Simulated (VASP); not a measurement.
# InSb (Pmmn) in VASP: further runs

The runs below take InSb through single point, with PBE.

All numbers are computed with VASP 6.6.1; they aren't measurements. Logs are shortened: lines on timing, memory, paths and dates and some standing lists are left out, and cuts for length are marked.

### Step 1. The cell of the first run

It takes space group Pmmn (No. 59, orthorhombic). The conventional cell has a = 5.920 Å, b = 5.938 Å, c = 3.222 Å, α = 90.00°, β = 90.00°, γ = 90.00°. Within 4.2 Å of In (site symmetry mm2) lie 8 Sb at 3.09 to 3.79 Å and 6 In at 3.22 to 4.19 Å. Sb (site symmetry mm2) has 8 In at 3.09 to 3.79 Å and 2 Sb at 3.22 Å within 4.1 Å.

### Step 2. Single point, PBE

INCAR reads:

```
SYSTEM = InSb
  PREC = Accurate
  ENCUT = 520
  EDIFF = 1E-6
  ISMEAR = -1
  SIGMA = 0.1
  LREAL = .False.
  LASPH = .True.
  NELM = 60
  ALGO = Normal
  ISIF = 2
  LWAVE = .False.
  LCHARG = .False.
  GGA = PE
  NBANDS = 26
```

KPOINTS reads:

```
regular mesh
0
Gamma
  8 8 14
  0 0 0
```

POSCAR reads:

```
InSb
1.0
    5.9204200000      0.0000000000      0.0000000000
    0.0000000000      5.9380040000      0.0000000000
    0.0000000000      0.0000000000      3.2224990000
In Sb
2 2
Direct
    0.0000000000      0.0000000000      0.0088050000
    0.5000000000      0.5000000000      0.9911950000
    0.0000000000      0.5000000000      0.2769970000
    0.5000000000      0.0000000000      0.7230030000
```

Potentials or basis: VASP PAW PBE potentials, release 64 (In_d, Sb).

On the command line:

```bash
$ cat potpaw_PBE.64/In_d/POTCAR potpaw_PBE.64/Sb/POTCAR > POTCAR
$ mpirun -np 1 vasp_std > vasp.out
```

OUTCAR:

```text
SYSTEM = InSb
   PREC = Accurate
   ENCUT = 520
   EDIFF = 1E-6
   ISMEAR = -1
   LREAL = .False.
   LASPH = .True.
   NELM = 60
   ISIF = 2
   GGA = PE

 ion  position               nearest neighbor table
   1  0.000  0.000  0.009-   3 3.09   3 3.09   4 3.10   4 3.10   4 3.75   4 3.75   3 3.79   3 3.79

   2  0.500  0.500  0.991-   4 3.09   4 3.09   3 3.10   3 3.10   3 3.75   3 3.75   4 3.79   4 3.79

   3  0.000  0.500  0.277-   1 3.09   1 3.09   2 3.10   2 3.10   2 3.75   2 3.75   1 3.79   1 3.79

   4  0.500  0.000  0.723-   2 3.09   2 3.09   1 3.10   1 3.10   1 3.75   1 3.75   2 3.79   2 3.79

  LATTYP: Found a simple orthorhombic cell.
 ALAT       =     3.2224990000
 B/A-ratio  =     1.8372139138
 C/A-ratio  =     1.8426705485

  Lattice vectors:

 A1 = (   0.0000000000,   0.0000000000,   3.2224990000)
 A2 = (   5.9204200000,   0.0000000000,   0.0000000000)
 A3 = (   0.0000000000,   5.9380040000,   0.0000000000)

Analysis of symmetry for initial positions (statically):
=====================================================================
 Subroutine PRICEL returns:
 Original cell was already a primitive cell.

 Routine SETGRP: Setting up the symmetry group for a
 simple orthorhombic supercell.

 Subroutine GETGRP returns: Found  8 space group operations
 (whereof  4 operations were pure point group operations)
 out of a pool of  8 trial point group operations.

The static configuration has the point symmetry C_2v.
 The point group associated with its full space group is D_2h.

Analysis of symmetry for dynamics (positions and initial velocities):
=====================================================================
 Subroutine PRICEL returns:
 Original cell was already a primitive cell.

 Routine SETGRP: Setting up the symmetry group for a
 simple orthorhombic supercell.

 Subroutine GETGRP returns: Found  8 space group operations
 (whereof  4 operations were pure point group operations)
 out of a pool of  8 trial point group operations.

The dynamic configuration has the point symmetry C_2v.
 The point group associated with its full space group is D_2h.

 Subroutine INISYM returns: Found  8 space group operations
 (whereof  4 operations are pure point group operations),
 and found     1 'primitive' translations

----------------------------------------------------------------------------------------

[... 81 lines left out ...]
   dimension x,y,z NGX =    48 NGY =   48 NGZ =   24
   dimension x,y,z NGXF=    96 NGYF=   96 NGZF=   48
   ions per type =               2   2
   NGX,Y,Z   is equivalent  to a cutoff of  13.48, 13.44, 12.38 a.u.
   NGXF,Y,Z  is equivalent  to a cutoff of  26.96, 26.88, 24.76 a.u.
 SYSTEM =  InSb
   PREC   = accura    normal or accurate (medium, high low for compatibility)
   ISTART =      0    job   : 0-new  1-cont  2-samecut
   ICHARG =      2    charge: 1-file 2-atom 10-const
   ISPIN  =      1    spin polarized calculation?
   LNONCOLLINEAR =      F non collinear calculations
   LSORBIT =      F    spin-orbit coupling
   LASPH  =      T    aspherical Exc in radial PAW
   ENCUT  =  520.0 eV  38.22 Ry    6.18 a.u.  11.01 11.04  5.99*2*pi/ulx,y,z
   NELM   =     60;   NELMIN=  2; NELMDL= -5     # of ELM steps
   EDIFF  = 0.1E-05   stopping-criterion for ELM
   LREAL  =      F    real-space projection
[... 7 lines left out ...]
   TEBEG  =    0.0;   TEEND  =   0.0 temperature during run
   PSTRESS=    0.0 pullay stress
   NELECT =      36.0000    total number of electrons
   NUPDOWN=      -1.0000    fix difference up-down
   EMIN   =  10.00;   EMAX   =-10.00  energy-range for DOS
   EFERMI =   0.00;   METHOD = LEGACY
   ISMEAR =    -1;   SIGMA  =   0.10  broadening in eV -4-tet -1-fermi 0-gaus
   EFERMI_NEDOS =   21; number of points for ismear=-14 and -15
   IALGO  =     38    algorithm
   IMIX   =      4    mixing-type and parameters
     AMIX     =   0.40;   BMIX     =  1.00
     AMIX_MAG =   1.60;   BMIX_MAG =  1.00
  volume/ion in A,a.u.               =      28.32       191.13
  Fermi-wavevector in a.u.,A,eV,Ry     =   1.117156  2.111118 16.980574  1.248037
  Thomas-Fermi vector in A             =   2.253776
   LORBIT       =      0    0 simple, 1 ext, 2 COOP (PROOUT), +10 PAW based schemes
   GGA     = PE    functional components
   LHFCALC =     F    Hartree Fock is set to
   AEXX    =    0.0000 exact exchange contribution
   IVDW    =     0    specifies the selected vdW correction
   LEPSILON=     F    determine dielectric tensor
   LRPA    =     F    only Hartree local field effects (RPA)
 non-spin polarized calculation
  energy-cutoff  :      520.00
  volume of cell :      113.29
 maximum number of plane-waves:      3088
 NGX is ok and might be reduce to    48

 number of electron      36.0000004 magnetization

 Free energy of the ion-electron system (eV)
  ---------------------------------------------------
  ext. energy  EPLUGINS =         0.00000000
  ---------------------------------------------------
  free energy    TOTEN  =       -13.38810069 eV

  energy without entropy =      -13.32895016  energy(sigma->0) =      -13.35852542

 E-fermi :   7.0742     XC(G=0):  -9.8744

 val. band max:        7.0697029879   @ k =   0.0000   0.0000   0.4286
 cond. band min:       7.0897490594   @ k =   0.5000   0.5000   0.2143
 fundamental gap:      0.0200460715
 Fermi energy:         7.0741851727

 k-point     1 :       0.0000    0.0000    0.0000
  band No.  band energies     occupation
      1      -7.6751      2.00000
      2      -7.6440      2.00000
      3      -7.5522      2.00000
      4      -7.4385      2.00000
      5      -7.4218      2.00000
      6      -7.3617      2.00000
[... 685 lines left out ...]
     25      14.4670      0.00000
     26      14.4670      0.00000

 [... further k-points ...]
[... 5 lines left out ...]
  --------------------------------------------------------------------------------------
  -------------------------------------------------------------------------------------
  Total       -0.1365573     -0.0801551      0.2897476      0.0000000      0.0000000      0.0000000
  in kB       -1.9312555     -1.1335903      4.0977424      0.0000000      0.0000000      0.0000000
  external PRESSURE =       0.3442988 kB  Pullay stress =       0.0000000 kB

 VOLUME and BASIS-vectors are now :
 -----------------------------------------------------------------------------
  energy-cutoff  :      520.00
  volume of cell :      113.29
      direct lattice vectors                 reciprocal lattice vectors
     5.920420000  0.000000000  0.000000000     0.168906936  0.000000000  0.000000000
     0.000000000  5.938004000  0.000000000     0.000000000  0.168406758  0.000000000
     0.000000000  0.000000000  3.222499000     0.000000000  0.000000000  0.310318172

 POSITION                                       TOTAL-FORCE (eV/Angst)
 -----------------------------------------------------------------------------------
      0.00000      0.00000      0.02837         0.000000      0.000000     -0.000399
      2.96021      2.96900      3.19412         0.000000      0.000000      0.000399
      0.00000      2.96900      0.89262         0.000000      0.000000     -0.056123
      2.96021      0.00000      2.32988         0.000000      0.000000      0.056123
 -----------------------------------------------------------------------------------
    total drift:                                0.000000      0.000000      0.000000

  FREE ENERGIE OF THE ION-ELECTRON SYSTEM (eV)
  ---------------------------------------------------
  free  energy   TOTEN  =       -13.3881006922 eV

  energy  without entropy=      -13.3289501561  energy(sigma->0) =      -13.35852542
```

OSZICAR:

```text
N       E                     dE             d eps       ncg     rms          rms(c)
DAV:   1     0.287383129033E+03    0.28738E+03   -0.15650E+04 10400   0.148E+03
DAV:   2     0.117169031211E+02   -0.27567E+03   -0.26899E+03 10754   0.365E+02
DAV:   3    -0.124922159262E+02   -0.24209E+02   -0.23740E+02 13160   0.122E+02
DAV:   4    -0.134149987852E+02   -0.92278E+00   -0.91844E+00 12188   0.248E+01
DAV:   5    -0.134668930509E+02   -0.51894E-01   -0.51887E-01 16188   0.538E+00    0.424E+00
DAV:   6    -0.133931970493E+02    0.73696E-01   -0.17527E-01 14050   0.533E+00    0.237E+00
DAV:   7    -0.133886266148E+02    0.45704E-02   -0.60092E-02 13980   0.223E+00    0.481E-01
DAV:   8    -0.133879671716E+02    0.65944E-03   -0.71766E-03 12652   0.931E-01    0.184E-01
DAV:   9    -0.133881116067E+02   -0.14444E-03   -0.76191E-04 13890   0.212E-01    0.696E-02
DAV:  10    -0.133880997311E+02    0.11876E-04   -0.45591E-05 15006   0.634E-02    0.332E-02
DAV:  11    -0.133881006922E+02   -0.96115E-06   -0.59781E-06 10388   0.231E-02
   1 F= -.13388101E+02 E0= -.13358525E+02  d E =-.591505E-01
```

stdout:

```text
POSCAR found type information on POSCAR InSb
 POSCAR found :  2 types and       4 ions
 scaLAPACK will be used
 LDA part: xc-table for (Slater+PW92), standard interpolation
 POSCAR, INCAR and KPOINTS ok, starting setup
 FFT: planning ... GRIDC
 FFT: planning ... GRID_SOFT
 FFT: planning ... GRID
 WAVECAR not read
 entering main loop
```

Run time: 2.9 min. Hardware: 1 thread of Intel Xeon 6975P-C (Granite Rapids), shared host; peak memory 0.61 GiB.

What came out:

* Free energy: -13.3881 eV
* Pressure: 0.0 GPa
* Largest force: 0.056 eV/Å
* Band gap on the k mesh: zero (bands 18 and 19 overlap by 2.69 eV)

Forces on the atoms (eV/Å):
```
In   0.000  0.000  0.000
In   0.000  0.000  0.000
Sb   0.000  0.000 -0.056
Sb   0.000  0.000  0.056
```

Stress tensor (GPa, compression positive):
```
-0.19  0.00  0.00
 0.00 -0.11  0.00
 0.00  0.00  0.41
```

Levels at points of the mesh, in eV from the Fermi level:
```
           k point  band 16  band 17  band 18  band 19  band 20  band 21
(0.00, 0.00, 0.00)    -3.37    -1.98    -1.97     3.27     3.71     4.54
(0.50, 0.00, 0.00)    -3.53     0.19     0.19     3.10     3.10     4.22
(0.00, 0.50, 0.00)    -3.53     0.16     0.16     3.08     3.08     4.21
(0.50, 0.50, 0.00)    -0.40     1.54     1.54     1.78     1.78     1.92
(0.00, 0.00, 0.50)    -1.68    -1.63    -0.84    -0.78    -0.72     0.45
(0.50, 0.00, 0.50)    -2.15    -1.27    -1.27    -1.12    -1.12     2.46
(0.00, 0.50, 0.50)    -2.12    -1.21    -1.21    -1.06    -1.06     2.36
(0.50, 0.50, 0.50)    -4.00    -2.85    -2.85     2.84     2.84     3.14
```

Caveat: spin-orbit coupling is left out, which moves the levels of the heavy elements.

### Step 3. Single point, PBE

INCAR reads:

```
SYSTEM = InSb
  ALGO = Normal
  EDIFF = 1E-6
  ENCUT = 520
  GGA = PE
  ISIF = 2
  ISMEAR = -1
  LASPH = .True.
  LCHARG = .True.
  LELF = .True.
  LREAL = .False.
  LVHAR = .True.
  LWAVE = .False.
  NBANDS = 26
  NELM = 80
  PREC = Accurate
  SIGMA = 0.3
```

KPOINTS reads:

```
k-points
0
Gamma
  8 8 14
  0 0 0
```

POSCAR is that of step 2.

Potentials or basis: VASP PAW PBE potentials, release 64 (In_d, Sb).

On the command line:

```bash
$ cat potpaw_PBE.64/In_d/POTCAR potpaw_PBE.64/Sb/POTCAR > POTCAR
$ mpirun -np 1 vasp_std > vasp.out
```

OUTCAR:

```text
SYSTEM = InSb
   EDIFF = 1E-6
   ENCUT = 520
   GGA = PE
   ISIF = 2
   ISMEAR = -1
   LASPH = .True.
   LREAL = .False.
   NELM = 80
   PREC = Accurate

 ion  position               nearest neighbor table
   1  0.000  0.000  0.009-   3 3.09   3 3.09   4 3.10   4 3.10   4 3.75   4 3.75   3 3.79   3 3.79

   2  0.500  0.500  0.991-   4 3.09   4 3.09   3 3.10   3 3.10   3 3.75   3 3.75   4 3.79   4 3.79

   3  0.000  0.500  0.277-   1 3.09   1 3.09   2 3.10   2 3.10   2 3.75   2 3.75   1 3.79   1 3.79

   4  0.500  0.000  0.723-   2 3.09   2 3.09   1 3.10   1 3.10   1 3.75   1 3.75   2 3.79   2 3.79

  LATTYP: Found a simple orthorhombic cell.
 ALAT       =     3.2224990000
 B/A-ratio  =     1.8372139138
 C/A-ratio  =     1.8426705485

  Lattice vectors:

 A1 = (   0.0000000000,   0.0000000000,   3.2224990000)
 A2 = (   5.9204200000,   0.0000000000,   0.0000000000)
 A3 = (   0.0000000000,   5.9380040000,   0.0000000000)

Analysis of symmetry for initial positions (statically):
=====================================================================
 Subroutine PRICEL returns:
 Original cell was already a primitive cell.

 Routine SETGRP: Setting up the symmetry group for a
 simple orthorhombic supercell.

 Subroutine GETGRP returns: Found  8 space group operations
[... 168 lines left out ...]

  energy without entropy =      -13.06467395  energy(sigma->0) =      -13.34840806

 E-fermi :   7.0845     XC(G=0):  -9.8745

 val. band max:        7.0777062519   @ k =   0.0000   0.0000   0.4286
 cond. band min:       7.0858806885   @ k =   0.5000   0.5000   0.2143
 fundamental gap:      0.0081744366
 Fermi energy:         7.0844868225

 k-point     1 :       0.0000    0.0000    0.0000
  band No.  band energies     occupation
      1      -7.6601      2.00000
      2      -7.6289      2.00000
      3      -7.5423      2.00000
      4      -7.4279      2.00000
      5      -7.4114      2.00000
      6      -7.3509      2.00000
[... 685 lines left out ...]
     25      14.4701      0.00000
     26      14.4701      0.00000

 [... further k-points ...]
[... 5 lines left out ...]
  --------------------------------------------------------------------------------------
  -------------------------------------------------------------------------------------
  Total        0.2052641      0.2664502      0.5001102      0.0000000      0.0000000      0.0000000
  in kB        2.9029378      3.7682599      7.0727858      0.0000000      0.0000000      0.0000000
  external PRESSURE =       4.5813278 kB  Pullay stress =       0.0000000 kB

 VOLUME and BASIS-vectors are now :
 -----------------------------------------------------------------------------
  energy-cutoff  :      520.00
  volume of cell :      113.29
      direct lattice vectors                 reciprocal lattice vectors
     5.920420000  0.000000000  0.000000000     0.168906936  0.000000000  0.000000000
     0.000000000  5.938004000  0.000000000     0.000000000  0.168406758  0.000000000
     0.000000000  0.000000000  3.222499000     0.000000000  0.000000000  0.310318172

 POSITION                                       TOTAL-FORCE (eV/Angst)
 -----------------------------------------------------------------------------------
      0.00000      0.00000      0.02837         0.000000      0.000000     -0.000619
      2.96021      2.96900      3.19412         0.000000      0.000000      0.000619
      0.00000      2.96900      0.89262         0.000000      0.000000     -0.044741
      2.96021      0.00000      2.32988         0.000000      0.000000      0.044741
 -----------------------------------------------------------------------------------
    total drift:                                0.000000      0.000000      0.000000

  FREE ENERGIE OF THE ION-ELECTRON SYSTEM (eV)
  ---------------------------------------------------
  free  energy   TOTEN  =       -13.6321421631 eV

  energy  without entropy=      -13.0646739473  energy(sigma->0) =      -13.34840806
```

OSZICAR:

```text
N       E                     dE             d eps       ncg     rms          rms(c)
DAV:   1     0.287236616407E+03    0.28724E+03   -0.15650E+04 10400   0.148E+03
DAV:   2     0.115266353620E+02   -0.27571E+03   -0.26902E+03 10754   0.365E+02
DAV:   3    -0.127277688335E+02   -0.24254E+02   -0.23768E+02 13160   0.122E+02
DAV:   4    -0.136551560292E+02   -0.92739E+00   -0.92294E+00 12188   0.248E+01
DAV:   5    -0.137071661695E+02   -0.52010E-01   -0.52002E-01 16188   0.539E+00    0.423E+00
DAV:   6    -0.136369837574E+02    0.70182E-01   -0.16797E-01 14034   0.524E+00    0.236E+00
DAV:   7    -0.136326632221E+02    0.43205E-02   -0.57070E-02 14012   0.220E+00    0.471E-01
DAV:   8    -0.136320110928E+02    0.65213E-03   -0.68504E-03 12676   0.913E-01    0.179E-01
DAV:   9    -0.136321514089E+02   -0.14032E-03   -0.72254E-04 13850   0.205E-01    0.682E-02
DAV:  10    -0.136321407654E+02    0.10643E-04   -0.42684E-05 15052   0.616E-02    0.325E-02
DAV:  11    -0.136321419130E+02   -0.11475E-05   -0.52248E-06  9540   0.214E-02    0.112E-02
DAV:  12    -0.136321421631E+02   -0.25010E-06   -0.64419E-07  5862   0.589E-03
   1 F= -.13632142E+02 E0= -.13348408E+02  d E =-.567468E+00
```

Wall time 3.2 min (1 thread of Intel Xeon 6975P-C (Granite Rapids), shared host); peak memory 0.61 GiB.

Results:

| Property | Result |
| --- | --- |
| Free energy | -13.6321 eV |
| Pressure | 0.5 GPa |
| Largest force | 0.045 eV/Å |
| Band gap on the k mesh | zero (bands 18 and 19 overlap by 2.69 eV) |

Forces in eV/Å, atoms in the order of the input:
```
In   0.000  0.000 -0.001
In   0.000  0.000  0.001
Sb   0.000  0.000 -0.045
Sb   0.000  0.000  0.045
```

Stress tensor (GPa, compression positive):
```
0.29 0.00 0.00
0.00 0.38 0.00
0.00 0.00 0.71
```

Caveat: so wide a smearing shifts energies and pressures; spin-orbit coupling is left out, which moves the levels of the heavy elements.

The gap in the log of VASP goes by the Fermi energy; the results here count the filled bands.